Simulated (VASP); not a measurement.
# SnTe in VASP: single point with PBEsol

Aim: the single point of SnTe with PBEsol.

All numbers are computed with VASP 6.6.1; they aren't measurements. Logs are shortened: lines on timing, memory, paths and dates and some standing lists are left out, and cuts for length are marked.

**1. The cell of the first run**

The cell holds a slab with vacuum, 6 atoms: a = 5.107 Å, b = 5.107 Å, c = 21.028 Å, α = 90.00°, β = 90.00°, γ = 90.00°.

**2. Single point, PBEsol**

File INCAR:

```
PREC = Accurate
ENCUT = 400
EDIFF = 1E-6
ISMEAR = -1
SIGMA = 0.1
LREAL = F
LASPH = T
NELM = 120
ALGO = Normal
ISIF = 2
LWAVE = F
LCHARG = T
LDIPOL = T
IDIPOL = 3
DIPOL = 0.5 0.5 0.500
GGA = PS
LELF = T
LVHAR = T
LVACPOTAV = T
NBANDS = 39
GGA_COMPAT = F
NELMDL = -8
```

File KPOINTS:

```
Automatic mesh
0
Gamma
  3 3 1
```

File POSCAR:

```
SnTe
1.0
    5.1069316489      0.0000000000      0.0000000000
    0.0000000000      5.1069316489      0.0000000000
    0.0000000000      0.0000000000     21.0278650000
Sn Te
3 3
Direct
    0.0000000000      0.0000000000      0.2853356725
    0.5000000000      0.5000000000      0.4570671345
    0.0000000000      1.0000000000      0.6287985965
    0.5000000000      1.0000000000      0.3712014035
    0.0000000000      0.5000000000      0.5429328655
    0.5000000000      1.0000000000      0.7146643275
```

Potentials or basis: VASP PAW PBE potentials, release 64 (Sn_d, Te).

Started as:

```
cat potpaw_PBE.64/Sn_d/POTCAR potpaw_PBE.64/Te/POTCAR > POTCAR
mpirun -np 1 vasp_std > vasp.out
```

OUTCAR:

```text
PREC = Accurate
   ENCUT = 400
   EDIFF = 1E-6
   ISMEAR = -1
   LREAL = F
   LASPH = T
   NELM = 120
   ISIF = 2
   GGA = PS
   NELMDL = -8

 ion  position               nearest neighbor table
   1  0.000  0.000  0.285-   4 3.13   4 3.13
   2  0.500  0.500  0.457-   4 3.13   5 3.13   4 3.13   5 3.13
   3  0.000  0.000  0.629-   5 3.13   5 3.13   6 3.13   6 3.13
   4  0.500  0.000  0.371-   2 3.13   2 3.13   1 3.13   1 3.13
   5  0.000  0.500  0.543-   2 3.13   3 3.13   3 3.13   2 3.13
   6  0.500  0.000  0.715-   3 3.13   3 3.13

  LATTYP: Found a simple tetragonal cell.
 ALAT       =     5.1069316489
 C/A-ratio  =     4.1175144775

  Lattice vectors:

 A1 = (   5.1069316489,   0.0000000000,   0.0000000000)
 A2 = (   0.0000000000,   5.1069316489,   0.0000000000)
 A3 = (   0.0000000000,   0.0000000000,  21.0278650000)

Analysis of symmetry for initial positions (statically):
=====================================================================
 Subroutine PRICEL returns:
 Original cell was already a primitive cell.

 Routine SETGRP: Setting up the symmetry group for a
 simple tetragonal supercell.

 Subroutine GETGRP returns: Found  4 space group operations
 (whereof  4 operations were pure point group operations)
 out of a pool of 16 trial point group operations.

The static configuration has the point symmetry C_2v.

Analysis of symmetry for dynamics (positions and initial velocities):
=====================================================================
 Subroutine PRICEL returns:
 Original cell was already a primitive cell.

 Routine SETGRP: Setting up the symmetry group for a
 simple tetragonal supercell.

 Subroutine GETGRP returns: Found  4 space group operations
 (whereof  4 operations were pure point group operations)
 out of a pool of 16 trial point group operations.

The dynamic configuration has the point symmetry C_2v.

 Subroutine INISYM returns: Found  4 space group operations
 (whereof  4 operations are pure point group operations),
 and found     1 'primitive' translations

----------------------------------------------------------------------------------------

                                     Primitive cell

  volume of cell :     548.4225

  direct lattice vectors                    reciprocal lattice vectors
     5.106931649  0.000000000  0.000000000     0.195812294  0.000000000  0.000000000
     0.000000000  5.106931649  0.000000000     0.000000000  0.195812294  0.000000000
     0.000000000  0.000000000 21.027865000     0.000000000  0.000000000  0.047555945

  length of vectors
     5.106931649  5.106931649 21.027865000     0.195812294  0.195812294  0.047555945

  position of ions in fractional coordinates (direct lattice)
     0.000000000  0.000000000  0.285335672
     0.500000000  0.500000000  0.457067135
     0.000000000  0.000000000  0.628798596
     0.500000000  0.000000000  0.371201404
     0.000000000  0.500000000  0.542932865
     0.500000000  0.000000000  0.714664328

  ion indices of the primitive-cell ions
   primitive index   ion index
                 1           1
                 2           2
                 3           3
                 4           4
                 5           5
                 6           6

----------------------------------------------------------------------------------------

 KPOINTS: Automatic mesh

Automatic generation of k-mesh.
 Grid dimensions read from file:
 generate k-points for:    3    3    1

 Generating k-lattice:

  Cartesian coordinates                     Fractional coordinates (reciprocal lattice)
     0.065270765  0.000000000  0.000000000     0.333333333  0.000000000  0.000000000
     0.000000000  0.065270765  0.000000000     0.000000000  0.333333333  0.000000000
     0.000000000  0.000000000  0.047555945     0.000000000  0.000000000  1.000000000

  Length of vectors
     0.065270765  0.065270765  0.047555945

  Shift w.r.t. Gamma in fractional coordinates (k-lattice)
     0.000000000  0.000000000  0.000000000

 Subroutine IBZKPT returns following result:
 ===========================================

 Found      4 irreducible k-points:

 Following reciprocal coordinates:
            Coordinates               Weight
  0.000000  0.000000  0.000000      1.000000
  0.333333  0.000000  0.000000      2.000000
  0.000000  0.333333  0.000000      2.000000
  0.333333  0.333333  0.000000      4.000000
   k-points           NKPTS =      4   k-points in BZ     NKDIM =      4   number of bands    NBANDS=     39
   number of dos      NEDOS =    301   number of ions     NIONS =      6
   total plane-waves  NPLWV = 181440
   dimension x,y,z NGX =    36 NGY =   36 NGZ =  140
   dimension x,y,z NGXF=    72 NGYF=   72 NGZF=  280
   ions per type =               3   3
   NGX,Y,Z   is equivalent  to a cutoff of  11.72, 11.72, 11.07 a.u.
   NGXF,Y,Z  is equivalent  to a cutoff of  23.44, 23.44, 22.14 a.u.
 SYSTEM =  unknown system
   PREC   = accura    normal or accurate (medium, high low for compatibility)
   ISTART =      0    job   : 0-new  1-cont  2-samecut
   ICHARG =      2    charge: 1-file 2-atom 10-const
   ISPIN  =      1    spin polarized calculation?
   LNONCOLLINEAR =      F non collinear calculations
   LSORBIT =      F    spin-orbit coupling
   LASPH  =      T    aspherical Exc in radial PAW
   ENCUT  =  400.0 eV  29.40 Ry    5.42 a.u.   8.33  8.33 34.29*2*pi/ulx,y,z
   NELM   =    120;   NELMIN=  2; NELMDL= -8     # of ELM steps
   EDIFF  = 0.1E-05   stopping-criterion for ELM
   LREAL  =      F    real-space projection
   EDIFFG = 0.1E-04   stopping-criterion for IOM
   NSW    =      0    number of steps for IOM
   IBRION =     -1    ionic relax: 0-MD 1-quasi-New 2-CG
   NFREE  =      0    steps in history (QN), initial steepest desc. (CG)
   ISIF   =      2    stress and relaxation
   ISYM   =      2    0-nonsym 1-usesym 2-fastsym
   POTIM  = 0.5000    time-step for ionic-motion
   TEBEG  =    0.0;   TEEND  =   0.0 temperature during run
   PSTRESS=    0.0 pullay stress
   NELECT =      60.0000    total number of electrons
   NUPDOWN=      -1.0000    fix difference up-down
   EMIN   =  10.00;   EMAX   =-10.00  energy-range for DOS
   EFERMI =   0.00;   METHOD = LEGACY
   ISMEAR =    -1;   SIGMA  =   0.10  broadening in eV -4-tet -1-fermi 0-gaus
   EFERMI_NEDOS =   21; number of points for ismear=-14 and -15
   IALGO  =     38    algorithm
   IMIX   =      4    mixing-type and parameters
     AMIX     =   0.40;   BMIX     =  1.00
     AMIX_MAG =   1.60;   BMIX_MAG =  1.00
  volume/ion in A,a.u.               =      91.40       616.82
  Fermi-wavevector in a.u.,A,eV,Ry     =   0.782985  1.479627  8.341265  0.613066
  Thomas-Fermi vector in A             =   1.886821
   LORBIT       =      0    0 simple, 1 ext, 2 COOP (PROOUT), +10 PAW based schemes
   GGA     = PS    functional components
   LHFCALC =     F    Hartree Fock is set to
   AEXX    =    0.0000 exact exchange contribution
   IVDW    =     0    specifies the selected vdW correction
   LEPSILON=     F    determine dielectric tensor
   LRPA    =     F    only Hartree local field effects (RPA)
 non-spin polarized calculation
  energy-cutoff  :      400.00
  volume of cell :      548.42
 maximum number of plane-waves:     10001
 NGX is ok and might be reduce to    36

 number of electron      60.0000047 magnetization

 dipolmoment           0.000000      0.000000      0.260863 electrons x Angstroem

 Free energy of the ion-electron system (eV)
  ---------------------------------------------------
  ext. energy  EPLUGINS =         0.00000000
  ---------------------------------------------------
  free energy    TOTEN  =       -21.03937935 eV

  energy without entropy =      -20.81042971  energy(sigma->0) =      -20.92490453

 E-fermi :  -0.7507     XC(G=0):  -4.5608

 val. band max:       -0.8373566994   @ k =   0.3333   0.3333   0.0000
 cond. band min:      -0.7490907344   @ k =   0.0000   0.0000   0.0000
 fundamental gap:      0.0882659650
 Fermi energy:        -0.7507099978

 k-point     1 :       0.0000    0.0000    0.0000
  band No.  band energies     occupation
      1     -22.7211      2.00000
      2     -22.7158      2.00000
      3     -22.6783      2.00000
      4     -22.6744      2.00000
      5     -22.6679      2.00000
      6     -22.5578      2.00000
[... 31 lines left out ...]
     38       2.6182      0.00000
     39       2.6494      0.00000

 k-point     2 :       0.3333    0.0000    0.0000
  band No.  band energies     occupation
      1     -22.7225      2.00000
      2     -22.7145      2.00000
      3     -22.6783      2.00000
      4     -22.6746      2.00000
      5     -22.6670      2.00000
      6     -22.5569      2.00000
[... 31 lines left out ...]
     38       1.8202      0.00000
     39       2.2362      0.00000

 k-point     3 :       0.0000    0.3333    0.0000
  band No.  band energies     occupation
      1     -22.7211      2.00000
      2     -22.7158      2.00000
      3     -22.6785      2.00000
      4     -22.6745      2.00000
      5     -22.6670      2.00000
      6     -22.5559      2.00000
[... 31 lines left out ...]
     38       2.0539      0.00000
     39       2.2130      0.00000

 k-point     4 :       0.3333    0.3333    0.0000
  band No.  band energies     occupation
      1     -22.7225      2.00000
      2     -22.7145      2.00000
      3     -22.6785      2.00000
      4     -22.6748      2.00000
      5     -22.6662      2.00000
      6     -22.5551      2.00000
[... 31 lines left out ...]
     38       2.2850      0.00000
     39       2.5536      0.00000

------------------------ aborting loop because EDIFF is reached ----------------------------------------

  FORCE on cell =-STRESS in cart. coord.  units (eV):
  Direction    XX          YY          ZZ          XY          YZ          ZX
  --------------------------------------------------------------------------------------
  -------------------------------------------------------------------------------------
  Total       -9.4145914     -3.5020684     -5.4889210      0.0000000      0.0000000      0.0000000
  in kB      -27.5040588    -10.2310436    -16.0354920      0.0000000      0.0000000      0.0000000
  external PRESSURE =     -17.9235315 kB  Pullay stress =       0.0000000 kB

 VOLUME and BASIS-vectors are now :
 -----------------------------------------------------------------------------
  energy-cutoff  :      400.00
  volume of cell :      548.42
      direct lattice vectors                 reciprocal lattice vectors
     5.106931649  0.000000000  0.000000000     0.195812294  0.000000000  0.000000000
     0.000000000  5.106931649  0.000000000     0.000000000  0.195812294  0.000000000
     0.000000000  0.000000000 21.027865000     0.000000000  0.000000000  0.047555945

 POSITION                                       TOTAL-FORCE (eV/Angst)
 -----------------------------------------------------------------------------------
      0.00000      0.00000      6.00000         0.000000      0.000000      0.798025
      2.55347      2.55347      9.61115         0.000000      0.000000      0.044560
      0.00000      0.00000     13.22229         0.000000      0.000000      0.789171
      2.55347      0.00000      7.80557         0.000000      0.000000     -0.537170
      0.00000      2.55347     11.41672         0.000000      0.000000      0.128002
      2.55347      0.00000     15.02786         0.000000      0.000000     -1.222588
 -----------------------------------------------------------------------------------
    total drift:                                0.000000      0.000000      0.000541

  FREE ENERGIE OF THE ION-ELECTRON SYSTEM (eV)
  ---------------------------------------------------
  free  energy   TOTEN  =       -21.0393793496 eV

  energy  without entropy=      -20.8104297125  energy(sigma->0) =      -20.92490453

 vacuum level on the upper side and lower side of the slab         4.722         2.911
```

Wall time 3.5 min (1 thread of Intel Xeon (Emerald Rapids), shared host); peak memory 0.41 GiB.

What came out:

```
Free energy            : -21.0394 eV
Largest force          : 1.223 eV/Å
Band gap on the k mesh : 0.09 eV (least direct gap 0.18 eV)
```

Forces in eV/Å, atoms in the order of the input:
```
Sn   0.000  0.000  0.798
Sn   0.000  0.000  0.045
Sn   0.000  0.000  0.789
Te   0.000  0.000 -0.537
Te   0.000  0.000  0.128
Te   0.000  0.000 -1.223
```

Caveat: semilocal functionals underestimate gaps, and a narrow one can read as zero; the PAW data sets were made with another functional, which shifts forces and pressure a little; spin-orbit coupling is left out, which moves the levels of the heavy elements.
